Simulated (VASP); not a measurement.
# CaZn (P-6m2) in VASP: a series of runs, part 3 of 3

VASP 6.6.1. Earlier steps stand in the parts before.

### Step 4. Single point, LDA

INCAR reads:

```
  PREC = Accurate
  ENCUT = 520
  EDIFF = 1E-6
  ISMEAR = 0
  SIGMA = 0.15
  LREAL = False
  LASPH = True
  NELM = 60
  ALGO = Fast
  ISIF = 2
  LWAVE = False
  LCHARG = False
  GGA = CA
  NBANDS = 18
```

KPOINTS reads:

```
regular mesh
0
Gamma
  15 15 12
```

POSCAR reads:

```
CaZn
1.0
    3.9718504461      0.0000000000      0.0000000000
   -1.9859252230      3.4397233863      0.0000000000
    0.0000000000      0.0000000000      4.2143606822
Ca Zn
1 1
Direct
    0.0000000000      0.0000000000      0.0000000000
    0.6666666667      0.3333333333      0.5000000000
```

Potentials or basis: VASP PAW LDA potentials, release 64 (Ca_sv, Zn).

Launch:

```sh
> cat potpaw_LDA.64/Ca_sv/POTCAR potpaw_LDA.64/Zn/POTCAR > POTCAR
> mpirun -np 1 vasp_std > vasp.out
```

OUTCAR:

```text
PREC = Accurate
   ENCUT = 520
   EDIFF = 1E-6
   ISMEAR = 0
   LREAL = False
   LASPH = True
   NELM = 60
   ISIF = 2
   GGA = CA

 ion  position               nearest neighbor table
   1  0.000  0.000  0.000-
   2  0.667  0.333  0.500-

  LATTYP: Found a hexagonal cell.
 ALAT       =     3.9718504461
 C/A-ratio  =     1.0610572426

  Lattice vectors:

 A1 = (   3.9718504461,   0.0000000000,   0.0000000000)
 A2 = (  -1.9859252230,   3.4397233863,   0.0000000000)
 A3 = (   0.0000000000,   0.0000000000,   4.2143606822)

Analysis of symmetry for initial positions (statically):
=====================================================================
 Subroutine PRICEL returns:
 Original cell was already a primitive cell.

 Routine SETGRP: Setting up the symmetry group for a
 hexagonal supercell.

 Subroutine GETGRP returns: Found 12 space group operations
 (whereof 12 operations were pure point group operations)
 out of a pool of 24 trial point group operations.

The static configuration has the point symmetry D_3h.

Analysis of symmetry for dynamics (positions and initial velocities):
=====================================================================
 Subroutine PRICEL returns:
 Original cell was already a primitive cell.

 Routine SETGRP: Setting up the symmetry group for a
 hexagonal supercell.

 Subroutine GETGRP returns: Found 12 space group operations
 (whereof 12 operations were pure point group operations)
 out of a pool of 24 trial point group operations.

The dynamic configuration has the point symmetry D_3h.

 Subroutine INISYM returns: Found 12 space group operations
 (whereof 12 operations are pure point group operations),
 and found     1 'primitive' translations

----------------------------------------------------------------------------------------

                                     Primitive cell

  volume of cell :      57.5769

  direct lattice vectors                    reciprocal lattice vectors
     3.971850446  0.000000000  0.000000000     0.251771816  0.145360526  0.000000000
    -1.985925223  3.439723386  0.000000000     0.000000000  0.290721052  0.000000000
     0.000000000  0.000000000  4.214360682     0.000000000  0.000000000  0.237283915

  length of vectors
     3.971850446  3.971850446  4.214360682     0.290721052  0.290721052  0.237283915

  position of ions in fractional coordinates (direct lattice)
     0.000000000  0.000000000  0.000000000
     0.666666667  0.333333333  0.500000000

  ion indices of the primitive-cell ions
   primitive index   ion index
                 1           1
                 2           2

----------------------------------------------------------------------------------------

 KPOINTS: regular mesh

Automatic generation of k-mesh.
 Grid dimensions read from file:
 generate k-points for:   15   15   12

 Generating k-lattice:

  Cartesian coordinates                     Fractional coordinates (reciprocal lattice)
     0.016784788  0.009690702  0.000000000     0.066666667 -0.000000000  0.000000000
     0.000000000  0.019381403  0.000000000     0.000000000  0.066666667  0.000000000
     0.000000000  0.000000000  0.019773660     0.000000000  0.000000000  0.083333333

  Length of vectors
     0.019381403  0.019381403  0.019773660

  Shift w.r.t. Gamma in fractional coordinates (k-lattice)
     0.000000000  0.000000000  0.000000000

 Subroutine IBZKPT returns following result:
 ===========================================

 Found    189 irreducible k-points:

 Following reciprocal coordinates:
            Coordinates               Weight
  0.000000  0.000000  0.000000      1.000000
  0.066667  0.000000  0.000000      6.000000
  0.133333  0.000000  0.000000      6.000000
  0.200000 -0.000000  0.000000      6.000000
  0.266667  0.000000  0.000000      6.000000
  0.333333  0.000000  0.000000      6.000000
[... 16 lines left out ...]
  0.333333  0.200000  0.000000     12.000000
  0.400000  0.200000  0.000000      6.000000
 [... further k-points ...]
   k-points           NKPTS =    189   k-points in BZ     NKDIM =    189   number of bands    NBANDS=     18
   number of dos      NEDOS =    301   number of ions     NIONS =      2
   total plane-waves  NPLWV =  28800
   dimension x,y,z NGX =    30 NGY =   30 NGZ =   32
   dimension x,y,z NGXF=    60 NGYF=   60 NGZF=   64
   ions per type =               1   1
   NGX,Y,Z   is equivalent  to a cutoff of  12.56, 12.56, 12.62 a.u.
   NGXF,Y,Z  is equivalent  to a cutoff of  25.11, 25.11, 25.25 a.u.
 SYSTEM =  unknown system
   PREC   = accura    normal or accurate (medium, high low for compatibility)
   ISTART =      0    job   : 0-new  1-cont  2-samecut
   ICHARG =      2    charge: 1-file 2-atom 10-const
   ISPIN  =      1    spin polarized calculation?
   LNONCOLLINEAR =      F non collinear calculations
   LSORBIT =      F    spin-orbit coupling
   LASPH  =      T    aspherical Exc in radial PAW
   ENCUT  =  520.0 eV  38.22 Ry    6.18 a.u.   7.39  7.39  7.84*2*pi/ulx,y,z
   NELM   =     60;   NELMIN=  2; NELMDL= -5     # of ELM steps
   EDIFF  = 0.1E-05   stopping-criterion for ELM
   LREAL  =      F    real-space projection
[... 7 lines left out ...]
   TEBEG  =    0.0;   TEEND  =   0.0 temperature during run
   PSTRESS=    0.0 pullay stress
   NELECT =      22.0000    total number of electrons
   NUPDOWN=      -1.0000    fix difference up-down
   EMIN   =  10.00;   EMAX   =-10.00  energy-range for DOS
   EFERMI =   0.00;   METHOD = LEGACY
   ISMEAR =     0;   SIGMA  =   0.15  broadening in eV -4-tet -1-fermi 0-gaus
   EFERMI_NEDOS =   21; number of points for ismear=-14 and -15
   IALGO  =     68    algorithm
   IMIX   =      4    mixing-type and parameters
     AMIX     =   0.40;   BMIX     =  1.00
     AMIX_MAG =   1.60;   BMIX_MAG =  1.00
  volume/ion in A,a.u.               =      28.79       194.27
  Fermi-wavevector in a.u.,A,eV,Ry     =   1.187954  2.244908 19.201020  1.411235
  Thomas-Fermi vector in A             =   2.324094
   LORBIT       =      0    0 simple, 1 ext, 2 COOP (PROOUT), +10 PAW based schemes
   GGA     = CA    functional components
   LHFCALC =     F    Hartree Fock is set to
   AEXX    =    0.0000 exact exchange contribution
   IVDW    =     0    specifies the selected vdW correction
   LEPSILON=     F    determine dielectric tensor
   LRPA    =     F    only Hartree local field effects (RPA)
 non-spin polarized calculation
 RMM-DIIS sequential band-by-band and
 Gauss-broadening in eV      SIGMA  =   0.15
  energy-cutoff  :      520.00
  volume of cell :       57.58
 maximum number of plane-waves:      1588
 NGX is ok and might be reduce to    30

 number of electron      21.9999995 magnetization

 Free energy of the ion-electron system (eV)
  ---------------------------------------------------
  ext. energy  EPLUGINS =         0.00000000
  ---------------------------------------------------
  free energy    TOTEN  =        -4.04233951 eV

  energy without entropy =       -4.02805443  energy(sigma->0) =       -4.03519697

 E-fermi :   1.6381     XC(G=0):  -9.0499

 val. band max:        1.6329095157   @ k =   0.0667   0.0000   0.1667
 cond. band min:       1.6390858433   @ k =   0.2667   0.2667   0.3333
 fundamental gap:      0.0061763276
 Fermi energy:         1.6380675375

 k-point     1 :       0.0000    0.0000    0.0000
  band No.  band energies     occupation
      1     -39.3536      2.00000
      2     -20.6571      2.00000
      3     -20.6089      2.00000
      4     -20.6089      2.00000
      5      -5.5787      2.00000
      6      -5.5131      2.00000
[... 10 lines left out ...]
     17       8.1686      0.00000
     18       8.5544      0.00000

 k-point     2 :       0.0667    0.0000    0.0000
  band No.  band energies     occupation
      1     -39.3532      2.00000
      2     -20.6565      2.00000
      3     -20.6135      2.00000
      4     -20.6100      2.00000
      5      -5.5766      2.00000
      6      -5.5146      2.00000
[... 10 lines left out ...]
     17       7.7393      0.00000
     18       8.4654      0.00000
[... 442 lines left out ...]
 k-point    24 :       0.4000    0.2000    0.0000
  band No.  band energies     occupation
      1     -39.3446      2.00000
      2     -20.7000      2.00000
      3     -20.6556      2.00000
      4     -20.6431      2.00000
      5      -5.5463      2.00000
      6      -5.5462      2.00000
[... 10 lines left out ...]
     17       6.0610      0.00000
     18       8.9433      0.00000

 [... further k-points ...]

------------------------ aborting loop because EDIFF is reached ----------------------------------------

  FORCE on cell =-STRESS in cart. coord.  units (eV):
  Direction    XX          YY          ZZ          XY          YZ          ZX
  --------------------------------------------------------------------------------------
  -------------------------------------------------------------------------------------
  Total       -1.0299494     -1.0299494     -1.3398231     -0.0000000      0.0000000      0.0000000
  in kB      -28.6601438    -28.6601438    -37.2829224     -0.0000000      0.0000000      0.0000000
  external PRESSURE =     -31.5344033 kB  Pullay stress =       0.0000000 kB

 VOLUME and BASIS-vectors are now :
 -----------------------------------------------------------------------------
  energy-cutoff  :      520.00
  volume of cell :       57.58
      direct lattice vectors                 reciprocal lattice vectors
     3.971850446  0.000000000  0.000000000     0.251771816  0.145360526  0.000000000
    -1.985925223  3.439723386  0.000000000     0.000000000  0.290721052  0.000000000
     0.000000000  0.000000000  4.214360682     0.000000000  0.000000000  0.237283915

 POSITION                                       TOTAL-FORCE (eV/Angst)
 -----------------------------------------------------------------------------------
      0.00000      0.00000      0.00000        -0.000000      0.000000      0.000000
      1.98593      1.14657      2.10718         0.000000      0.000000      0.000000
 -----------------------------------------------------------------------------------
    total drift:                               -0.000000      0.000000      0.000000

  FREE ENERGIE OF THE ION-ELECTRON SYSTEM (eV)
  ---------------------------------------------------
  free  energy   TOTEN  =        -4.0423395141 eV

  energy  without entropy=       -4.0280544262  energy(sigma->0) =       -4.03519697
```

stdout:

```text
POSCAR found type information on POSCAR CaZn
 POSCAR found :  2 types and       2 ions
 scaLAPACK will be used
 LDA part: xc-table for (Slater(with rela. corr.)+CA(PZ))
 , standard interpolation
 POSCAR, INCAR and KPOINTS ok, starting setup
 FFT: planning ... GRIDC
 FFT: planning ... GRID_SOFT
 FFT: planning ... GRID
 WAVECAR not read
 entering main loop
WARNING in EDDRMM: call to ZHEGV failed, returncode =   6  3     10
WARNING in EDDRMM: call to ZHEGV failed, returncode =   8  4      5
WARNING in EDDRMM: call to ZHEGV failed, returncode =   6  3     10
WARNING in EDDRMM: call to ZHEGV failed, returncode =   8  4     13
WARNING in EDDRMM: call to ZHEGV failed, returncode =   6  3      6
```

Run time: 84 s. Hardware: 1 thread of Intel Xeon 6975P-C (Granite Rapids), shared host; peak memory 0.31 GiB.

What came out:

| Item | Value |
| --- | --- |
| Free energy | -4.0423 eV |
| Pressure | -3.2 GPa |
| Band gap on the k mesh | zero (bands 11 and 12 overlap by 1.76 eV) |

Caveat: the cell stands under tension.

### Step 5. Overview

```tsv
cell	gap on the mesh (eV)	pressure (GPa)
a = 4.029, b = 4.029, c = 4.096 Å, angles 90.0, 90.0, 120.0°, 2 atoms	none	-3.0
a = 3.796, b = 3.796, c = 4.615 Å, angles 90.0, 90.0, 120.0°, 2 atoms	none	-3.5
a = 3.972, b = 3.972, c = 4.214 Å, angles 90.0, 90.0, 120.0°, 2 atoms	none	-3.2
```

Alike in all rows: task single point; level LDA; potentials or basis VASP PAW LDA potentials, release 64 (Ca_sv, Zn); no spin polarisation; k mesh 15 × 15 × 12; cutoff (eV) 520; smearing gaussian 0.15 eV.

Caveats: the cell stands under tension.

Total energies depend on the potentials used, so only differences within one code and one set of settings carry meaning.
